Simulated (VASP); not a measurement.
# PmBi (Pm-3m) in VASP: single point with PBEsol

Aim: the single point of PmBi with PBEsol.

All numbers are computed with VASP 6.6.1; they aren't measurements. Logs are shortened: lines on timing, memory, paths and dates and some standing lists are left out, and cuts for length are marked.

### Step 1. The cell of the first run

It takes space group Pm-3m (No. 221, cubic). Conventional cell: a = 3.937 Å, b = 3.937 Å, c = 3.937 Å, α = 90.00°, β = 90.00°, γ = 90.00°. Within 4.5 Å of Pm (site symmetry m-3m) lie 8 Bi at 3.41 Å and 6 Pm at 3.94 Å. Bi (site symmetry m-3m) has 8 Pm at 3.41 Å and 6 Bi at 3.94 Å within 4.5 Å.

### Step 2. Single point, PBEsol, collinear spin, ferromagnetic start

Input file INCAR:

```
SYSTEM = PmBi
ALGO = Normal ; EDIFF = 1E-7
ENCUT = 520 ; GGA = PS
ISIF = 2 ; ISMEAR = 0
ISPIN = 2 ; LASPH = .True.
LCHARG = .False. ; LMAXMIX = 6
LORBIT = 11 ; LREAL = .False.
LWAVE = .False. ; MAGMOM = 5.03 0
NBANDS = 26 ; NELM = 150
PREC = Accurate ; SIGMA = 0.05
```

Input file KPOINTS:

```
k-points
0
Gamma
  8 8 8
  0 0 0
```

Input file POSCAR:

```
PmBi
1.0
    3.9366603178      0.0000000000      0.0000000000
    0.0000000000      3.9366603178      0.0000000000
    0.0000000000      0.0000000000      3.9366603178
Pm Bi
1 1
Direct
    0.0000000000      0.0000000000      0.0000000000
    0.5000000000      0.5000000000      0.5000000000
```

Potentials or basis: VASP PAW PBE potentials, release 64 (Pm, Bi_d).

Command:

```
$ cat potpaw_PBE.64/Pm/POTCAR potpaw_PBE.64/Bi_d/POTCAR > POTCAR
$ mpirun -np 1 vasp_std > vasp.out
```

OUTCAR:

```text
SYSTEM = PmBi
   EDIFF = 1E-7
   ENCUT = 520
   GGA = PS
   ISIF = 2
   ISMEAR = 0
   ISPIN = 2
   LASPH = .True.
   LORBIT = 11
   LREAL = .False.
   NELM = 150
   PREC = Accurate

 ion  position               nearest neighbor table
   1  0.000  0.000  0.000-   2 3.41   2 3.41   2 3.41   2 3.41   2 3.41   2 3.41   2 3.41   2 3.41

   2  0.500  0.500  0.500-   1 3.41   1 3.41   1 3.41   1 3.41   1 3.41   1 3.41   1 3.41   1 3.41

  LATTYP: Found a simple cubic cell.
 ALAT       =     3.9366603178

  Lattice vectors:

 A1 = (   3.9366603178,   0.0000000000,   0.0000000000)
 A2 = (   0.0000000000,   3.9366603178,   0.0000000000)
 A3 = (   0.0000000000,   0.0000000000,   3.9366603178)

Analysis of symmetry for initial positions (statically):
=====================================================================
 Subroutine PRICEL returns:
 Original cell was already a primitive cell.

 Routine SETGRP: Setting up the symmetry group for a
 simple cubic supercell.

 Subroutine GETGRP returns: Found 48 space group operations
 (whereof 48 operations were pure point group operations)
 out of a pool of 48 trial point group operations.

The static configuration has the point symmetry O_h .

Analysis of symmetry for dynamics (positions and initial velocities):
=====================================================================
 Subroutine PRICEL returns:
 Original cell was already a primitive cell.

 Routine SETGRP: Setting up the symmetry group for a
 simple cubic supercell.

 Subroutine GETGRP returns: Found 48 space group operations
 (whereof 48 operations were pure point group operations)
 out of a pool of 48 trial point group operations.

The dynamic configuration has the point symmetry O_h .

Analysis of structural, dynamic, and magnetic symmetry:
=====================================================================
 Subroutine PRICEL returns:
 Original cell was already a primitive cell.

 Routine SETGRP: Setting up the symmetry group for a
 simple cubic supercell.

 Subroutine GETGRP returns: Found 48 space group operations
 (whereof 48 operations were pure point group operations)
 out of a pool of 48 trial point group operations.

The overall configuration has the point symmetry O_h .

 Subroutine INISYM returns: Found 48 space group operations
 (whereof 48 operations are pure point group operations),
 and found     1 'primitive' translations

[... 111 lines left out ...]
   IALGO  =     38    algorithm
   IMIX   =      4    mixing-type and parameters
     AMIX     =   0.40;   BMIX     =  1.00
     AMIX_MAG =   1.60;   BMIX_MAG =  1.00
  volume/ion in A,a.u.               =      30.50       205.85
  Fermi-wavevector in a.u.,A,eV,Ry     =   1.292173  2.441853 22.717796  1.669711
  Thomas-Fermi vector in A             =   2.423897
   LORBIT       =     11    0 simple, 1 ext, 2 COOP (PROOUT), +10 PAW based schemes
   GGA     = PS    functional components
   LHFCALC =     F    Hartree Fock is set to
   AEXX    =    0.0000 exact exchange contribution
   IVDW    =     0    specifies the selected vdW correction
   LEPSILON=     F    determine dielectric tensor
   LRPA    =     F    only Hartree local field effects (RPA)
 spin polarized calculation
 Gauss-broadening in eV      SIGMA  =   0.05
  energy-cutoff  :      520.00
  volume of cell :       61.01
 maximum number of plane-waves:      1671
 NGX is ok and might be reduce to    30
   NGX = 15   NGY = 15   NGZ = 15

 number of electron      29.9999986 magnetization       4.6001753

 Free energy of the ion-electron system (eV)
  ---------------------------------------------------
  ext. energy  EPLUGINS =         0.00000000
  ---------------------------------------------------
  free energy    TOTEN  =       -13.85873809 eV

  energy without entropy =      -13.83696481  energy(sigma->0) =      -13.84785145

 E-fermi :   7.2970     XC(G=0): -10.4704

 val. band max:        7.2944286135   @ k =   0.2500   0.0000   0.0000
 cond. band min:       7.3049555867   @ k =   0.5000   0.2500   0.0000
 fundamental gap:      0.0105269732
 Fermi energy:         7.2970407990

 spin component 1

 k-point     1 :       0.0000    0.0000    0.0000
  band No.  band energies     occupation
      1     -31.4938      1.00000
      2     -14.7738      1.00000
      3     -14.7738      1.00000
      4     -14.7549      1.00000
      5     -14.7549      1.00000
      6     -14.7549      1.00000
[... 685 lines left out ...]
     25      12.2179      0.00000
     26      13.1618      0.00000

 [... further k-points ...]

 spin component 2

 k-point     1 :       0.0000    0.0000    0.0000
  band No.  band energies     occupation
      1     -29.4256      1.00000
      2     -14.7943      1.00000
      3     -14.7943      1.00000
      4     -14.7741      1.00000
      5     -14.7741      1.00000
      6     -14.7741      1.00000
[... 685 lines left out ...]
     25      13.1690      0.00000
     26      13.9524      0.00000

 [... further k-points ...]
[... 5 lines left out ...]
  --------------------------------------------------------------------------------------
  -------------------------------------------------------------------------------------
  Total       -0.0545599     -0.0545599     -0.0545599     -0.0000000     -0.0000000      0.0000000
  in kB       -1.4328496     -1.4328496     -1.4328496     -0.0000000     -0.0000000      0.0000000
  external PRESSURE =      -1.4328496 kB  Pullay stress =       0.0000000 kB

 VOLUME and BASIS-vectors are now :
 -----------------------------------------------------------------------------
  energy-cutoff  :      520.00
  volume of cell :       61.01
      direct lattice vectors                 reciprocal lattice vectors
     3.936660318  0.000000000  0.000000000     0.254022425  0.000000000  0.000000000
     0.000000000  3.936660318  0.000000000     0.000000000  0.254022425  0.000000000
     0.000000000  0.000000000  3.936660318     0.000000000  0.000000000  0.254022425

 POSITION                                       TOTAL-FORCE (eV/Angst)
 -----------------------------------------------------------------------------------
      0.00000      0.00000      0.00000         0.000000      0.000000      0.000000
      1.96833      1.96833      1.96833         0.000000      0.000000      0.000000
 -----------------------------------------------------------------------------------
    total drift:                                0.000000      0.000000      0.000000

  FREE ENERGIE OF THE ION-ELECTRON SYSTEM (eV)
  ---------------------------------------------------
  free  energy   TOTEN  =       -13.8587380854 eV

  energy  without entropy=      -13.8369648074  energy(sigma->0) =      -13.84785145

 total charge

# of ion       s       p       d       f       tot
--------------------------------------------------
    1        2.007   5.533   0.413   4.418  12.370
    2        1.457   1.602   9.895   0.000  12.953
--------------------------------------------------
tot          3.464   7.134  10.307   4.418  25.323

 magnetization (x)

# of ion       s       p       d       f       tot
--------------------------------------------------
    1       -0.009   0.005   0.072   4.365   4.433
    2       -0.006  -0.084   0.005   0.000  -0.086
--------------------------------------------------
tot         -0.015  -0.080   0.077   4.365   4.347
```

Run time: 2.8 min. Hardware: 1 thread of Intel Xeon Platinum 8259CL at 2.50GHz (Skylake/Cascade Lake), shared host; peak memory 0.25 GiB.

Results:

```
Free energy                                           : -13.8587 eV
Pressure                                              : -0.1 GPa
Net moment                                            : 4.60 μB per cell
Site moments                                          : Pm +4.43; Bi -0.09 μB
Valence electrons inside the program's atomic spheres : Pm 12.37; Bi 12.95
```

Caveat: the magnetic or orbital state may not be the lowest; the PAW data sets were made with another functional, which shifts forces and pressure a little; spin-orbit coupling is left out, which moves the levels of the heavy elements; without U or exact exchange the f levels are misplaced, which can close gaps and shift moments and volumes. The state reached can hang on the start; a lower one may exist.
